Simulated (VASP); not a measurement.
# CsSi4Sb2 (I-4) in VASP: single point with PBE

Aim: the single point of CsSi4Sb2 with PBE.

Everything below comes from runs of VASP 6.6.1. Logs are shortened: lines on timing, memory, paths and dates and some standing lists are left out, and cuts for length are marked.

### Step 1. The cell of the first run

The structure is tetragonal, space group I-4 (No. 82). The conventional cell has a = 5.616 Å, b = 5.616 Å, c = 11.933 Å, α = 90.00°, β = 90.00°, γ = 90.00°. Cs (site symmetry -4) has 12 Si at 3.66 to 4.33 Å and 8 Sb at 3.97 to 4.10 Å within 4.8 Å. Within 3.4 Å of Si (site symmetry 1) lie 4 Si at 2.48 to 3.26 Å and 3 Sb at 2.80 to 3.38 Å. Sb (site symmetry -4) has 8 Si at 2.80 to 3.38 Å within 3.7 Å. Sb (site symmetry -4) has 4 Si at 2.82 Å within 3.7 Å.

The cell was generated, and may not be a known phase.

### Step 2. Single point, PBE

The input, INCAR:

```
ALGO = Normal ; EDIFF = 1E-6
ENCUT = 500 ; GGA = PE
GGA_COMPAT = F ; ISIF = 2
ISMEAR = 0 ; LASPH = T
LCHARG = T ; LELF = T
LREAL = F ; LVHAR = T
LWAVE = F ; NBANDS = 26
NELM = 120 ; PREC = Accurate
SIGMA = 0.1
```

The input, KPOINTS:

```
k-points
0
Gamma
  4 4 4
```

The input, POSCAR:

```
CsSi4Sb2
1.0
   -2.8081995514      2.8081995514      5.9664035837
    2.8081995514     -2.8081995514      5.9664035837
    2.8081995514      2.8081995514     -5.9664035837
Cs Si Sb
1 4 2
Direct
    0.0000000000      0.0000000000      0.0000000000
    0.0724158220      0.3448707770      0.8414307649
    0.7690149429      0.9275841780      0.2724549550
    0.6551292230      0.4965599879      0.7275450450
    0.5034400121      0.2309850571      0.1585692351
    0.2500000000      0.7500000000      0.5000000000
    0.5000000000      0.5000000000      0.0000000000
```

Potentials or basis: VASP PAW PBE potentials, release 64 (Cs_sv, Si, Sb).

On the command line:

```sh
cat potpaw_PBE.64/Cs_sv/POTCAR potpaw_PBE.64/Si/POTCAR potpaw_PBE.64/Sb/POTCAR > POTCAR
mpirun -np 1 vasp_std > vasp.out
```

OUTCAR:

```text
EDIFF = 1E-6
   ENCUT = 500
   GGA = PE
   ISIF = 2
   ISMEAR = 0
   LASPH = T
   LREAL = F
   NELM = 120
   PREC = Accurate

 ion  position               nearest neighbor table
   1  0.000  0.000  0.000-
   2  0.072  0.345  0.841-   3 2.48   4 2.48   5 2.50   6 2.80   7 2.82   6 3.38
   3  0.769  0.928  0.272-   5 2.48   2 2.48   4 2.50   6 2.80   7 2.82   6 3.38
   4  0.655  0.497  0.728-   5 2.48   2 2.48   3 2.50   6 2.80   7 2.82   6 3.38
   5  0.503  0.231  0.159-   4 2.48   3 2.48   2 2.50   6 2.80   7 2.82   6 3.38
   6  0.250  0.750  0.500-   5 2.80   3 2.80   4 2.80   2 2.80   2 3.38   3 3.38   5 3.38   4 3.38

   7  0.500  0.500  0.000-   2 2.82   3 2.82   4 2.82   5 2.82

  LATTYP: Found a body centered tetragonal cell.
 ALAT       =     5.6163991028
 C/A-ratio  =     2.1246366131

  Lattice vectors:

 A1 = (  -2.8081995514,   2.8081995514,   5.9664035837)
 A2 = (   2.8081995514,  -2.8081995514,   5.9664035837)
 A3 = (   2.8081995514,   2.8081995514,  -5.9664035837)

Analysis of symmetry for initial positions (statically):
=====================================================================
 Subroutine PRICEL returns:
 Original cell was already a primitive cell.

 Routine SETGRP: Setting up the symmetry group for a
 body centered tetragonal supercell.

 Subroutine GETGRP returns: Found  4 space group operations
 (whereof  4 operations were pure point group operations)
 out of a pool of 16 trial point group operations.

The static configuration has the point symmetry S_4 .

Analysis of symmetry for dynamics (positions and initial velocities):
=====================================================================
 Subroutine PRICEL returns:
 Original cell was already a primitive cell.

 Routine SETGRP: Setting up the symmetry group for a
 body centered tetragonal supercell.

 Subroutine GETGRP returns: Found  4 space group operations
 (whereof  4 operations were pure point group operations)
 out of a pool of 16 trial point group operations.

The dynamic configuration has the point symmetry S_4 .

 Subroutine INISYM returns: Found  4 space group operations
 (whereof  4 operations are pure point group operations),
 and found     1 'primitive' translations

----------------------------------------------------------------------------------------

                                     Primitive cell

  volume of cell :     188.2039

  direct lattice vectors                    reciprocal lattice vectors
    -2.808199551  2.808199551  5.966403584     0.000000000  0.178050025  0.083802578
     2.808199551 -2.808199551  5.966403584     0.178050025  0.000000000  0.083802578
     2.808199551  2.808199551 -5.966403584     0.178050025  0.178050025  0.000000000

  length of vectors
     7.167282690  7.167282690  7.167282690     0.196785882  0.196785882  0.251800760

  position of ions in fractional coordinates (direct lattice)
     0.000000000  0.000000000  0.000000000
     0.072415822  0.344870777  0.841430765
     0.769014943  0.927584178  0.272454955
     0.655129223  0.496559988  0.727545045
     0.503440012  0.230985057  0.158569235
     0.250000000  0.750000000  0.500000000
     0.500000000  0.500000000  0.000000000

  ion indices of the primitive-cell ions
   primitive index   ion index
                 1           1
                 2           2
                 3           3
                 4           4
                 5           5
                 6           6
                 7           7

----------------------------------------------------------------------------------------

 KPOINTS: k-points

Automatic generation of k-mesh.
 Grid dimensions read from file:
 generate k-points for:    4    4    4

 Generating k-lattice:

  Cartesian coordinates                     Fractional coordinates (reciprocal lattice)
     0.000000000  0.044512506  0.020950644     0.250000000  0.000000000 -0.000000000
     0.044512506  0.000000000  0.020950644     0.000000000  0.250000000 -0.000000000
     0.044512506  0.044512506  0.000000000     0.000000000  0.000000000  0.250000000

  Length of vectors
     0.049196471  0.049196471  0.062950190

  Shift w.r.t. Gamma in fractional coordinates (k-lattice)
     0.000000000  0.000000000  0.000000000

 Subroutine IBZKPT returns following result:
 ===========================================

 Found     14 irreducible k-points:

 Following reciprocal coordinates:
            Coordinates               Weight
  0.000000  0.000000  0.000000      1.000000
  0.250000  0.000000 -0.000000      8.000000
  0.500000  0.000000 -0.000000      4.000000
  0.250000  0.250000 -0.000000      8.000000
  0.500000  0.250000 -0.000000      8.000000
  0.500000 -0.250000 -0.250000      8.000000
 -0.250000  0.250000  0.000000      4.000000
  0.500000  0.500000 -0.000000      2.000000
  0.250000  0.250000  0.250000      2.000000
 -0.250000  0.250000  0.250000      4.000000
  0.500000  0.500000  0.250000      4.000000
 -0.250000  0.500000  0.250000      8.000000
 -0.250000 -0.250000  0.250000      2.000000
  0.500000  0.500000  0.500000      1.000000
   k-points           NKPTS =     14   k-points in BZ     NKDIM =     14   number of bands    NBANDS=     26
   number of dos      NEDOS =    301   number of ions     NIONS =      7
   total plane-waves  NPLWV = 157464
   dimension x,y,z NGX =    54 NGY =   54 NGZ =   54
   dimension x,y,z NGXF=   108 NGYF=  108 NGZF=  108
   ions per type =               1   4   2
   NGX,Y,Z   is equivalent  to a cutoff of  12.53, 12.53, 12.53 a.u.
   NGXF,Y,Z  is equivalent  to a cutoff of  25.05, 25.05, 25.05 a.u.
 SYSTEM =  unknown system
   PREC   = accura    normal or accurate (medium, high low for compatibility)
   ISTART =      0    job   : 0-new  1-cont  2-samecut
   ICHARG =      2    charge: 1-file 2-atom 10-const
   ISPIN  =      1    spin polarized calculation?
   LNONCOLLINEAR =      F non collinear calculations
   LSORBIT =      F    spin-orbit coupling
   LASPH  =      T    aspherical Exc in radial PAW
   ENCUT  =  500.0 eV  36.75 Ry    6.06 a.u.  13.07 13.07 13.07*2*pi/ulx,y,z
   NELM   =    120;   NELMIN=  2; NELMDL= -5     # of ELM steps
   EDIFF  = 0.1E-05   stopping-criterion for ELM
   LREAL  =      F    real-space projection
   EDIFFG = 0.1E-04   stopping-criterion for IOM
   NSW    =      0    number of steps for IOM
   IBRION =     -1    ionic relax: 0-MD 1-quasi-New 2-CG
   NFREE  =      0    steps in history (QN), initial steepest desc. (CG)
   ISIF   =      2    stress and relaxation
   ISYM   =      2    0-nonsym 1-usesym 2-fastsym
   POTIM  = 0.5000    time-step for ionic-motion
   TEBEG  =    0.0;   TEEND  =   0.0 temperature during run
   PSTRESS=    0.0 pullay stress
   NELECT =      35.0000    total number of electrons
   NUPDOWN=      -1.0000    fix difference up-down
   EMIN   =  10.00;   EMAX   =-10.00  energy-range for DOS
   EFERMI =   0.00;   METHOD = LEGACY
   ISMEAR =     0;   SIGMA  =   0.10  broadening in eV -4-tet -1-fermi 0-gaus
   EFERMI_NEDOS =   21; number of points for ismear=-14 and -15
   IALGO  =     38    algorithm
   IMIX   =      4    mixing-type and parameters
     AMIX     =   0.40;   BMIX     =  1.00
     AMIX_MAG =   1.60;   BMIX_MAG =  1.00
  volume/ion in A,a.u.               =      26.89       181.44
  Fermi-wavevector in a.u.,A,eV,Ry     =   0.934447  1.765849 11.880487  0.873191
  Thomas-Fermi vector in A             =   2.061253
   LORBIT       =      0    0 simple, 1 ext, 2 COOP (PROOUT), +10 PAW based schemes
   GGA     = PE    functional components
   LHFCALC =     F    Hartree Fock is set to
   AEXX    =    0.0000 exact exchange contribution
   IVDW    =     0    specifies the selected vdW correction
   LEPSILON=     F    determine dielectric tensor
   LRPA    =     F    only Hartree local field effects (RPA)
 non-spin polarized calculation
 Gauss-broadening in eV      SIGMA  =   0.10
  energy-cutoff  :      500.00
  volume of cell :      188.20
 maximum number of plane-waves:      4810
 NGX is ok and might be reduce to    54
   NGX = 27   NGY = 27   NGZ = 27

 number of electron      35.0000000 magnetization

 Free energy of the ion-electron system (eV)
  ---------------------------------------------------
  ext. energy  EPLUGINS =         0.00000000
  ---------------------------------------------------
  free energy    TOTEN  =       -29.19076875 eV

  energy without entropy =      -29.16386495  energy(sigma->0) =      -29.17731685

 E-fermi :   5.2468     XC(G=0):  -9.1772

 val. band max:        5.2256790815   @ k =   0.5000   0.2500  -0.0000
 cond. band min:       5.2471677795   @ k =   0.2500   0.2500  -0.0000
 fundamental gap:      0.0214886980
 Fermi energy:         5.2467711944

 k-point     1 :       0.0000    0.0000    0.0000
  band No.  band energies     occupation
      1     -16.4513      2.00000
      2      -6.6877      2.00000
      3      -3.6108      2.00000
      4      -3.5954      2.00000
      5      -3.3810      2.00000
      6      -3.3810      2.00000
[... 18 lines left out ...]
     25       9.8201      0.00000
     26       9.8236      0.00000

 k-point     2 :       0.2500    0.0000   -0.0000
  band No.  band energies     occupation
      1     -16.4498      2.00000
      2      -6.4373      2.00000
      3      -4.2963      2.00000
      4      -3.8479      2.00000
      5      -3.3776      2.00000
      6      -3.2682      2.00000
[... 18 lines left out ...]
     25       9.0953      0.00000
     26       9.8150      0.00000

 k-point     3 :       0.5000    0.0000   -0.0000
  band No.  band energies     occupation
      1     -16.4482      2.00000
      2      -5.8789      2.00000
      3      -5.3213      2.00000
      4      -4.0477      2.00000
      5      -3.3702      2.00000
      6      -3.1819      2.00000
[... 18 lines left out ...]
     25       9.0251      0.00000
     26       9.3732      0.00000

 k-point     4 :       0.2500    0.2500   -0.0000
  band No.  band energies     occupation
      1     -16.4483      2.00000
      2      -6.1377      2.00000
      3      -4.6029      2.00000
      4      -3.9861      2.00000
      5      -3.6029      2.00000
      6      -3.2720      2.00000
[... 18 lines left out ...]
     25       9.1586      0.00000
     26       9.6608      0.00000

 k-point     5 :       0.5000    0.2500   -0.0000
  band No.  band energies     occupation
      1     -16.4471      2.00000
      2      -5.6282      2.00000
      3      -5.1093      2.00000
      4      -4.0417      2.00000
      5      -3.5299      2.00000
      6      -3.4147      2.00000
[... 18 lines left out ...]
     25       9.3032      0.00000
     26       9.5001      0.00000

 k-point     6 :       0.5000   -0.2500   -0.2500
  band No.  band energies     occupation
      1     -16.4471      2.00000
      2      -5.6262      2.00000
      3      -5.1142      2.00000
      4      -4.0354      2.00000
      5      -3.5380      2.00000
      6      -3.4092      2.00000
[... 137 lines left out ...]
 k-point    11 :       0.5000    0.5000    0.2500
  band No.  band energies     occupation
      1     -16.4480      2.00000
      2      -5.9897      2.00000
      3      -5.0915      2.00000
      4      -4.1008      2.00000
      5      -3.2720      2.00000
      6      -3.2595      2.00000
[... 18 lines left out ...]
     25       9.1106      0.00000
     26       9.2263      0.00000

 k-point    12 :      -0.2500    0.5000    0.2500
  band No.  band energies     occupation
      1     -16.4492      2.00000
      2      -6.3080      2.00000
      3      -4.9869      2.00000
      4      -3.6073      2.00000
      5      -3.4160      2.00000
      6      -3.3017      2.00000
[... 18 lines left out ...]
     25       9.0940      0.00000
     26       9.8679      0.00000

 k-point    13 :      -0.2500   -0.2500    0.2500
  band No.  band energies     occupation
      1     -16.4507      2.00000
      2      -6.6279      2.00000
      3      -4.4051      2.00000
      4      -3.4227      2.00000
      5      -3.4227      2.00000
      6      -3.3876      2.00000
[... 18 lines left out ...]
     25       9.5982      0.00000
     26      10.0260      0.00000

 k-point    14 :       0.5000    0.5000    0.5000
  band No.  band energies     occupation
      1     -16.4501      2.00000
      2      -6.5496      2.00000
      3      -4.8589      2.00000
      4      -3.4619      2.00000
      5      -3.4619      2.00000
      6      -3.1894      2.00000
[... 18 lines left out ...]
     25      10.6482      0.00000
     26      10.8519      0.00000

------------------------ aborting loop because EDIFF is reached ----------------------------------------

  FORCE on cell =-STRESS in cart. coord.  units (eV):
  Direction    XX          YY          ZZ          XY          YZ          ZX
  --------------------------------------------------------------------------------------
  -------------------------------------------------------------------------------------
  Total       -0.2313703     -0.2313703      0.1875459      0.0000000     -0.0000000      0.0000000
  in kB       -1.9696529     -1.9696529      1.5965760      0.0000001     -0.0000000      0.0000000
  external PRESSURE =      -0.7809099 kB  Pullay stress =       0.0000000 kB

 VOLUME and BASIS-vectors are now :
 -----------------------------------------------------------------------------
  energy-cutoff  :      500.00
  volume of cell :      188.20
      direct lattice vectors                 reciprocal lattice vectors
    -2.808199551  2.808199551  5.966403584     0.000000000  0.178050025  0.083802578
     2.808199551 -2.808199551  5.966403584     0.178050025  0.000000000  0.083802578
     2.808199551  2.808199551 -5.966403584     0.178050025  0.178050025  0.000000000

 POSITION                                       TOTAL-FORCE (eV/Angst)
 -----------------------------------------------------------------------------------
      0.00000      0.00000      0.00000         0.000000     -0.000000     -0.000000
      3.12801      1.59780     -2.53062        -0.007850      0.008483      0.039688
      1.21040      0.31981      8.49702        -0.008483     -0.007850     -0.039688
      1.59780      2.48839      2.53062         0.008483      0.007850     -0.039688
     -0.31981      1.21040      3.43579         0.007850     -0.008483      0.039688
      2.80820     -0.00000      2.98320         0.000000     -0.000000     -0.000000
      0.00000      0.00000      5.96640         0.000000     -0.000000     -0.000000
 -----------------------------------------------------------------------------------
    total drift:                                0.000000      0.000000      0.000000

  FREE ENERGIE OF THE ION-ELECTRON SYSTEM (eV)
  ---------------------------------------------------
  free  energy   TOTEN  =       -29.1907687528 eV

  energy  without entropy=      -29.1638649473  energy(sigma->0) =      -29.17731685
```

It took 2.2 min on 1 thread of Intel Xeon 8481C, shared host; peak memory 0.42 GiB.

What came out:

* Free energy: -29.1908 eV
* Pressure: -0.1 GPa
* Largest force: 0.041 eV/Å
* Band gap on the k mesh: zero (an odd number of electrons rules out a gap without spin polarisation)

Forces in eV/Å, atoms in the order of the input:
```
Cs   0.000  0.000  0.000
Si  -0.008  0.008  0.040
Si  -0.008 -0.008 -0.040
Si   0.008  0.008 -0.040
Si   0.008 -0.008  0.040
Sb   0.000  0.000  0.000
Sb   0.000  0.000  0.000
```

Caveat: spin-orbit coupling is left out, which moves the levels of the heavy elements; an odd number of electrons without spin polarisation forces a metal; a magnetic or distorted state may lie lower.

The gap in the log of VASP goes by the Fermi energy; the results here count the filled bands.